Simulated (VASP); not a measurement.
A run of VASP 6.6.1 is set up as follows.

File INCAR:

```
SYSTEM = NiO2
PREC = Accurate ; ENCUT = 700
EDIFF = 1E-6 ; ISMEAR = 0
SIGMA = 0.05 ; LREAL = .FALSE.
LASPH = .TRUE. ; NELM = 120
ALGO = Normal ; ISIF = 2
LWAVE = .FALSE. ; LCHARG = .FALSE.
GGA = PS ; NBANDS = 22
GGA_COMPAT = .FALSE.
```

KPOINTS

```
Automatic mesh
0
G
  12 12 6
  0 0 0
```

POSCAR

```
NiO2
1.0
    2.7304424938      0.0000000000      0.0000000000
   -1.3652212469      2.3646325632      0.0000000000
    0.0000000000      0.0000000000      5.1695467736
Ni O
1 2
Direct
    0.0000000000      0.0000000000      0.5000000000
    0.6666666667      0.3333333333      0.6499533987
    0.3333333333      0.6666666667      0.3500466013
```

Potentials or basis: VASP PAW PBE potentials, release 64 (Ni_sv_GW, O).

Run with:

```console
$ cat potpaw_PBE.64/Ni_sv_GW/POTCAR potpaw_PBE.64/O/POTCAR > POTCAR
$ mpirun -np 1 vasp_std > vasp.out
```

Problem. Predict the band gap on the k mesh.

Solution. 1.15 eV (least direct gap 1.74 eV).

Problem. Estimate the largest force.

Solution. 4.414 eV/Å.

Problem. Predict the pressure.

Solution. 37.9 GPa.

Forces in eV/Å, atoms in the order of the input:
```
Ni   0.000  0.000  0.000
O    0.000  0.000  4.414
O    0.000  0.000 -4.414
```

Caveat: the stress differs along the axes, from 32 to 41 GPa; the PAW data sets were made with another functional, which shifts forces and pressure a little; the run has no spin polarisation. Spin polarisation is off, so any magnetic state and its effect on volume and gap are missing.

The PBEsol single point behind this (3 atoms in its input) took 98 s of wall time on one MPI rank of Intel Xeon Platinum 8375C (Ice Lake). The host was shared with other jobs.
